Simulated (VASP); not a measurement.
# KPbO3 (Pm-3m) in VASP: notebook

Runs on KPbO3. Level: LDA. Tasks: single point.

All numbers are computed with VASP 6.6.1; they aren't measurements. Logs are shortened: lines on timing, memory, paths and dates and some standing lists are left out, and cuts for length are marked.

## 1. The cell of the first run

The structure is cubic, space group Pm-3m (No. 221). The conventional cell has a = 4.437 Å, b = 4.437 Å, c = 4.437 Å, α = 90.00°, β = 90.00°, γ = 90.00°. K (site symmetry m-3m) has 12 O at 3.14 Å and 8 Pb at 3.84 Å within 4.1 Å. Within 2.9 Å of Pb (site symmetry m-3m) lie 6 O at 2.22 Å. O (site symmetry 4/mmm) has 2 Pb at 2.22 Å within 2.9 Å.

## 2. Single point, LDA

Contents of INCAR:

```
SYSTEM = KPbO3
ALGO     = Normal         ! electronic algorithm
EDIFF    = 1E-6           ! SCF threshold, eV
ENCUT    = 600            ! plane-wave cutoff, eV
GGA_COMPAT= .FALSE.      
ISIF     = 2              ! what is computed and relaxed
ISMEAR   = -1             ! smearing method
LASPH    = .TRUE.         ! aspherical terms in the spheres
LCHARG   = .TRUE.         ! write CHGCAR
LELF     = .TRUE.         ! ELF
LREAL    = .FALSE.        ! projectors in reciprocal space
LVHAR    = .TRUE.       
LWAVE    = .FALSE.        ! write WAVECAR
NBANDS   = 28             ! bands
NELM     = 120            ! most SCF steps
PREC     = Accurate       ! precision mode
SIGMA    = 0.1            ! smearing width, eV
```

Contents of KPOINTS:

```
k-points
0
G
  5 5 5
  0 0 0
```

Contents of POSCAR:

```
KPbO3
1.0
    4.4369702646      0.0000000000      0.0000000000
    0.0000000000      4.4369702646      0.0000000000
    0.0000000000      0.0000000000      4.4369702646
K Pb O
1 1 3
Direct
    0.0000000000      0.0000000000      0.0000000000
    0.5000000000      0.5000000000      0.5000000000
    0.5000000000      0.5000000000      0.0000000000
    0.5000000000      0.0000000000      0.5000000000
    0.0000000000      0.5000000000      0.5000000000
```

Potentials or basis: VASP PAW LDA potentials, release 64 (K_sv, Pb_d, O).

Launch:

```sh
> cat potpaw_LDA.64/K_sv/POTCAR potpaw_LDA.64/Pb_d/POTCAR potpaw_LDA.64/O/POTCAR > POTCAR
> mpirun -np 1 vasp_std > vasp.out
```

OUTCAR:

```text
SYSTEM = KPbO3
   EDIFF = 1E-6
   ENCUT = 600
   ISIF = 2
   ISMEAR = -1
   LASPH = .TRUE.
   LREAL = .FALSE.
   NELM = 120
   PREC = Accurate

 ion  position               nearest neighbor table
   1  0.000  0.000  0.000-   2 3.84   2 3.84   2 3.84   2 3.84   2 3.84   2 3.84   2 3.84   2 3.84

   2  0.500  0.500  0.500-   3 2.22   4 2.22   5 2.22   3 2.22   4 2.22   5 2.22   1 3.84   1 3.84
                             1 3.84   1 3.84   1 3.84   1 3.84   1 3.84   1 3.84
   3  0.500  0.500  0.000-   2 2.22   2 2.22
   4  0.500  0.000  0.500-   2 2.22   2 2.22
   5  0.000  0.500  0.500-   2 2.22   2 2.22

  LATTYP: Found a simple cubic cell.
 ALAT       =     4.4369702646

  Lattice vectors:

 A1 = (   4.4369702646,   0.0000000000,   0.0000000000)
 A2 = (   0.0000000000,   4.4369702646,   0.0000000000)
 A3 = (   0.0000000000,   0.0000000000,   4.4369702646)

Analysis of symmetry for initial positions (statically):
=====================================================================
 Subroutine PRICEL returns:
 Original cell was already a primitive cell.

 Routine SETGRP: Setting up the symmetry group for a
 simple cubic supercell.

 Subroutine GETGRP returns: Found 48 space group operations
 (whereof 48 operations were pure point group operations)
 out of a pool of 48 trial point group operations.

The static configuration has the point symmetry O_h .

Analysis of symmetry for dynamics (positions and initial velocities):
=====================================================================
 Subroutine PRICEL returns:
 Original cell was already a primitive cell.

 Routine SETGRP: Setting up the symmetry group for a
 simple cubic supercell.

 Subroutine GETGRP returns: Found 48 space group operations
 (whereof 48 operations were pure point group operations)
 out of a pool of 48 trial point group operations.

The dynamic configuration has the point symmetry O_h .

 Subroutine INISYM returns: Found 48 space group operations
 (whereof 48 operations are pure point group operations),
 and found     1 'primitive' translations

----------------------------------------------------------------------------------------

                                     Primitive cell

  volume of cell :      87.3493

  direct lattice vectors                    reciprocal lattice vectors
     4.436970265  0.000000000  0.000000000     0.225379018  0.000000000  0.000000000
     0.000000000  4.436970265  0.000000000     0.000000000  0.225379018  0.000000000
     0.000000000  0.000000000  4.436970265     0.000000000  0.000000000  0.225379018

  length of vectors
     4.436970265  4.436970265  4.436970265     0.225379018  0.225379018  0.225379018

  position of ions in fractional coordinates (direct lattice)
     0.000000000  0.000000000  0.000000000
     0.500000000  0.500000000  0.500000000
     0.500000000  0.500000000  0.000000000
     0.500000000  0.000000000  0.500000000
     0.000000000  0.500000000  0.500000000

  ion indices of the primitive-cell ions
   primitive index   ion index
                 1           1
                 2           2
                 3           3
                 4           4
                 5           5

----------------------------------------------------------------------------------------

 KPOINTS: k-points

Automatic generation of k-mesh.
 Grid dimensions read from file:
 generate k-points for:    5    5    5

 Generating k-lattice:

  Cartesian coordinates                     Fractional coordinates (reciprocal lattice)
     0.045075804  0.000000000  0.000000000     0.200000000  0.000000000  0.000000000
     0.000000000  0.045075804  0.000000000     0.000000000  0.200000000  0.000000000
     0.000000000  0.000000000  0.045075804     0.000000000  0.000000000  0.200000000

  Length of vectors
     0.045075804  0.045075804  0.045075804

  Shift w.r.t. Gamma in fractional coordinates (k-lattice)
     0.000000000  0.000000000  0.000000000

 Subroutine IBZKPT returns following result:
 ===========================================

 Found     10 irreducible k-points:

 Following reciprocal coordinates:
            Coordinates               Weight
  0.000000  0.000000  0.000000      1.000000
  0.200000  0.000000  0.000000      6.000000
  0.400000  0.000000  0.000000      6.000000
  0.200000  0.200000  0.000000     12.000000
  0.400000  0.200000  0.000000     24.000000
  0.400000  0.400000  0.000000     12.000000
  0.200000  0.200000  0.200000      8.000000
  0.400000  0.200000  0.200000     24.000000
  0.400000  0.400000  0.200000     24.000000
  0.400000  0.400000  0.400000      8.000000
   k-points           NKPTS =     10   k-points in BZ     NKDIM =     10   number of bands    NBANDS=     28
   number of dos      NEDOS =    301   number of ions     NIONS =      5
   total plane-waves  NPLWV =  46656
   dimension x,y,z NGX =    36 NGY =   36 NGZ =   36
   dimension x,y,z NGXF=    72 NGYF=   72 NGZF=   72
   ions per type =               1   1   3
   NGX,Y,Z   is equivalent  to a cutoff of  13.49, 13.49, 13.49 a.u.
   NGXF,Y,Z  is equivalent  to a cutoff of  26.98, 26.98, 26.98 a.u.
 SYSTEM =  KPbO3
   PREC   = accura    normal or accurate (medium, high low for compatibility)
   ISTART =      0    job   : 0-new  1-cont  2-samecut
   ICHARG =      2    charge: 1-file 2-atom 10-const
   ISPIN  =      1    spin polarized calculation?
   LNONCOLLINEAR =      F non collinear calculations
   LSORBIT =      F    spin-orbit coupling
   LASPH  =      T    aspherical Exc in radial PAW
   ENCUT  =  600.0 eV  44.10 Ry    6.64 a.u.   8.86  8.86  8.86*2*pi/ulx,y,z
   NELM   =    120;   NELMIN=  2; NELMDL= -5     # of ELM steps
   EDIFF  = 0.1E-05   stopping-criterion for ELM
   LREAL  =      F    real-space projection
   EDIFFG = 0.1E-04   stopping-criterion for IOM
   NSW    =      0    number of steps for IOM
   IBRION =     -1    ionic relax: 0-MD 1-quasi-New 2-CG
   NFREE  =      0    steps in history (QN), initial steepest desc. (CG)
   ISIF   =      2    stress and relaxation
   ISYM   =      2    0-nonsym 1-usesym 2-fastsym
   POTIM  = 0.5000    time-step for ionic-motion
   TEBEG  =    0.0;   TEEND  =   0.0 temperature during run
   PSTRESS=    0.0 pullay stress
   NELECT =      41.0000    total number of electrons
   NUPDOWN=      -1.0000    fix difference up-down
   EMIN   =  10.00;   EMAX   =-10.00  energy-range for DOS
   EFERMI =   0.00;   METHOD = LEGACY
   ISMEAR =    -1;   SIGMA  =   0.10  broadening in eV -4-tet -1-fermi 0-gaus
   EFERMI_NEDOS =   21; number of points for ismear=-14 and -15
   IALGO  =     38    algorithm
   IMIX   =      4    mixing-type and parameters
     AMIX     =   0.40;   BMIX     =  1.00
     AMIX_MAG =   1.60;   BMIX_MAG =  1.00
  volume/ion in A,a.u.               =      17.47       117.89
  Fermi-wavevector in a.u.,A,eV,Ry     =   1.272281  2.404262 22.023725  1.618698
  Thomas-Fermi vector in A             =   2.405168
   LORBIT       =      0    0 simple, 1 ext, 2 COOP (PROOUT), +10 PAW based schemes
   GGA     = CA    functional components
   LHFCALC =     F    Hartree Fock is set to
   AEXX    =    0.0000 exact exchange contribution
   IVDW    =     0    specifies the selected vdW correction
   LEPSILON=     F    determine dielectric tensor
   LRPA    =     F    only Hartree local field effects (RPA)
 non-spin polarized calculation
  energy-cutoff  :      600.00
  volume of cell :       87.35
 maximum number of plane-waves:      2945
 NGX is ok and might be reduce to    36

 number of electron      40.9999975 magnetization

 Free energy of the ion-electron system (eV)
  ---------------------------------------------------
  ext. energy  EPLUGINS =         0.00000000
  ---------------------------------------------------
  free energy    TOTEN  =       -26.28928240 eV

  energy without entropy =      -26.13032662  energy(sigma->0) =      -26.20980451

 E-fermi :   0.5083     XC(G=0):  -9.9460

 val. band max:        0.3820101112   @ k =   0.4000   0.2000   0.2000
 cond. band min:       0.5953141156   @ k =   0.4000   0.4000   0.4000
 fundamental gap:      0.2133040045
 Fermi energy:         0.5083137639

 k-point     1 :       0.0000    0.0000    0.0000
  band No.  band energies     occupation
      1     -26.4107      2.00000
      2     -16.4049      2.00000
      3     -16.4049      2.00000
      4     -16.0407      2.00000
      5     -14.3717      2.00000
      6     -14.3717      2.00000
[... 20 lines left out ...]
     27      10.3318      0.00000
     28      10.3318      0.00000

 k-point     2 :       0.2000    0.0000    0.0000
  band No.  band energies     occupation
      1     -26.4090      2.00000
      2     -16.4032      2.00000
      3     -16.2957      2.00000
      4     -15.8896      2.00000
      5     -14.3801      2.00000
      6     -14.3801      2.00000
[... 20 lines left out ...]
     27      10.1965      0.00000
     28      10.4290      0.00000

 k-point     3 :       0.4000    0.0000    0.0000
  band No.  band energies     occupation
      1     -26.4063      2.00000
      2     -16.4005      2.00000
      3     -16.2395      2.00000
      4     -15.2629      2.00000
      5     -14.3938      2.00000
      6     -14.3938      2.00000
[... 20 lines left out ...]
     27      10.0051      0.00000
     28      10.6264      0.00000

 k-point     4 :       0.2000    0.2000    0.0000
  band No.  band energies     occupation
      1     -26.4074      2.00000
      2     -16.3565      2.00000
      3     -16.1590      2.00000
      4     -15.8107      2.00000
      5     -14.3884      2.00000
      6     -14.3801      2.00000
[... 20 lines left out ...]
     27      10.1302      0.00000
     28      10.5596      0.00000

 k-point     5 :       0.4000    0.2000    0.0000
  band No.  band energies     occupation
      1     -26.4048      2.00000
      2     -16.3449      2.00000
      3     -16.0345      2.00000
      4     -15.2626      2.00000
      5     -14.4017      2.00000
      6     -14.3931      2.00000
[... 20 lines left out ...]
     27      10.0239      0.00000
     28      10.5755      0.00000

 k-point     6 :       0.4000    0.4000    0.0000
  band No.  band energies     occupation
      1     -26.4025      2.00000
      2     -16.3244      2.00000
      3     -15.4383      2.00000
      4     -15.1991      2.00000
      5     -14.4144      2.00000
      6     -14.3921      2.00000
[... 20 lines left out ...]
     27      10.0602      0.00000
     28      10.8777      0.00000

 k-point     7 :       0.2000    0.2000    0.2000
  band No.  band energies     occupation
      1     -26.4059      2.00000
      2     -16.1565      2.00000
      3     -16.1565      2.00000
      4     -15.7499      2.00000
      5     -14.3883      2.00000
      6     -14.3883      2.00000
[... 20 lines left out ...]
     27      10.0475      0.00000
     28      10.2038      0.00000

 k-point     8 :       0.4000    0.2000    0.2000
  band No.  band energies     occupation
      1     -26.4034      2.00000
      2     -16.1524      2.00000
      3     -15.9672      2.00000
      4     -15.2586      2.00000
      5     -14.4026      2.00000
      6     -14.4006      2.00000
[... 20 lines left out ...]
     27      10.1683      0.00000
     28      10.5140      0.00000

 k-point     9 :       0.4000    0.4000    0.2000
  band No.  band energies     occupation
      1     -26.4012      2.00000
      2     -16.0691      2.00000
      3     -15.4331      2.00000
      4     -15.1899      2.00000
      5     -14.4153      2.00000
      6     -14.4017      2.00000
[... 20 lines left out ...]
     27      10.6994      0.00000
     28      10.9085      0.00000

 k-point    10 :       0.4000    0.4000    0.4000
  band No.  band energies     occupation
      1     -26.3991      2.00000
      2     -15.4247      2.00000
      3     -15.4247      2.00000
      4     -15.1409      2.00000
      5     -14.4170      2.00000
      6     -14.4170      2.00000
[... 20 lines left out ...]
     27      11.2446      0.00000
     28      11.2467      0.00000

------------------------ aborting loop because EDIFF is reached ----------------------------------------

  FORCE on cell =-STRESS in cart. coord.  units (eV):
  Direction    XX          YY          ZZ          XY          YZ          ZX
  --------------------------------------------------------------------------------------
  -------------------------------------------------------------------------------------
  Total       -5.5211877     -5.5211877     -5.5211877     -0.0000000     -0.0000000     -0.0000000
  in kB     -101.2706367   -101.2706367   -101.2706367     -0.0000000     -0.0000000     -0.0000000
  external PRESSURE =    -101.2706367 kB  Pullay stress =       0.0000000 kB

 VOLUME and BASIS-vectors are now :
 -----------------------------------------------------------------------------
  energy-cutoff  :      600.00
  volume of cell :       87.35
      direct lattice vectors                 reciprocal lattice vectors
     4.436970265  0.000000000  0.000000000     0.225379018  0.000000000  0.000000000
     0.000000000  4.436970265  0.000000000     0.000000000  0.225379018  0.000000000
     0.000000000  0.000000000  4.436970265     0.000000000  0.000000000  0.225379018

 POSITION                                       TOTAL-FORCE (eV/Angst)
 -----------------------------------------------------------------------------------
      0.00000      0.00000      0.00000         0.000000      0.000000      0.000000
      2.21849      2.21849      2.21849         0.000000      0.000000      0.000000
      2.21849      2.21849      0.00000         0.000000      0.000000      0.000000
      2.21849      0.00000      2.21849         0.000000      0.000000      0.000000
      0.00000      2.21849      2.21849         0.000000      0.000000      0.000000
 -----------------------------------------------------------------------------------
    total drift:                                0.000000      0.000000      0.000000

  FREE ENERGIE OF THE ION-ELECTRON SYSTEM (eV)
  ---------------------------------------------------
  free  energy   TOTEN  =       -26.2892823962 eV

  energy  without entropy=      -26.1303266213  energy(sigma->0) =      -26.20980451
```

Wall time 25 s (1 thread of Intel Xeon 8481C, shared host); peak memory 0.18 GiB.

Results:

- Free energy: -26.2893 eV
- Pressure: -10.1 GPa
- Band gap on the k mesh: zero (an odd number of electrons rules out a gap without spin polarisation)

Caveat: the cell stands under tension; spin-orbit coupling is left out, which moves the levels of the heavy elements; an odd number of electrons without spin polarisation forces a metal; a magnetic or distorted state may lie lower.

## 3. Single point, LDA

This run uses another cell than the first one, of 15.26 Å³/atom.

Contents of INCAR:

```
PREC = Accurate
ENCUT = 600
EDIFF = 1E-6
ISMEAR = -1
SIGMA = 0.1
LREAL = F
LASPH = T
NELM = 120
ALGO = Normal
ISIF = 2
LWAVE = F
LCHARG = F
GGA = CA
NBANDS = 28
GGA_COMPAT = F
```

Contents of KPOINTS:

```
regular mesh
0
Gamma
  5 5 5
```

Edit POSCAR of step 2 so:

```diff
@@ -2,5 +2,5 @@
 1.0
-    4.4369702646      0.0000000000      0.0000000000
-    0.0000000000      4.4369702646      0.0000000000
-    0.0000000000      0.0000000000      4.4369702646
+    4.2412497920      0.0000000000      0.0000000000
+    0.0000000000      4.2412497920      0.0000000000
+    0.0000000000      0.0000000000      4.2412497920
 K Pb O
```

Potentials or basis: VASP PAW LDA potentials, release 64 (K_sv, Pb_d, O).

Launch:

```sh
> cat potpaw_LDA.64/K_sv/POTCAR potpaw_LDA.64/Pb_d/POTCAR potpaw_LDA.64/O/POTCAR > POTCAR
> mpirun -np 1 vasp_std > vasp.out
```

It took 23 s on 1 thread of Intel Xeon (Emerald Rapids), shared host; peak memory 0.18 GiB.

It converged, with:

```yaml
Free_energy: -26.7070 eV
Pressure: -1.2 GPa
Band_gap_on_the_k_mesh: zero (an odd number of electrons rules out a gap without spin polarisation)
```

Levels at points of the mesh, in eV from the Fermi level:
```csv
k point,band 18,band 19,band 20,band 21,band 22,band 23,band 24,band 25
"(0.00, 0.00, 0.00)",-0.60,-0.60,-0.57,-0.57,-0.57,6.79,8.07,8.07
```

Caveat: spin-orbit coupling is left out, which moves the levels of the heavy elements; an odd number of electrons without spin polarisation forces a metal; a magnetic or distorted state may lie lower.

The gap in the log of VASP goes by the Fermi energy; the results here count the filled bands.